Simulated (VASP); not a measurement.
Write the native input for VASP 6.6.1 that does the following.

```
Task                   : single point
Functional             : LDA
Potentials or basis    : VASP PAW LDA potentials, release 64 (Ga_d)
Cutoff                 : 500 eV
k mesh                 : 16 × 16 × 9
Occupations            : fermi-dirac, width 0.05 eV
Spin                   : no spin polarisation
Dipole correction      : no
Further INCAR settings : ALGO = Normal; EDIFF = 1e-06; NBANDS = 20
```

The structure of Ga lies in POSCAR:

```
Ga
1.0
    2.2895761707      0.0000000000      0.0000000000
   -1.1447880853      1.9828311277      0.0000000000
    0.0000000000      0.0000000000      3.7872191412
Ga
2
Direct
    0.3333333333      0.6666666667      0.2500000000
    0.6666666667      0.3333333333      0.7500000000
```

This isn't the form of Ga at room conditions, which is orthorhombic.

One way to write it, as run:

INCAR

```
SYSTEM = Ga
ALGO = Normal ; EDIFF = 1E-6
ENCUT = 500 ; GGA_COMPAT = .FALSE.
ISIF = 2 ; ISMEAR = -1
LASPH = .TRUE. ; LCHARG = .FALSE.
LREAL = .FALSE. ; LWAVE = .FALSE.
NBANDS = 20 ; NELM = 120
PREC = Accurate ; SIGMA = 0.05
```

KPOINTS

```
k-points
0
G
  16 16 9
  0 0 0
```

Potentials or basis: VASP PAW LDA potentials, release 64 (Ga_d).

Run with:

```bash
$ cat potpaw_LDA.64/Ga_d/POTCAR > POTCAR
$ mpirun -np 1 vasp_std > vasp.out
```

Results of the run:

The pressure is 241.1 GPa and the band gap on the k mesh is zero (bands 13 and 14 overlap by 9.61 eV).

Caveat: the cell stands under pressure.

It took 40 s on 1 thread of Intel Xeon 8481C, on a shared host, peak memory 0.15 GiB.
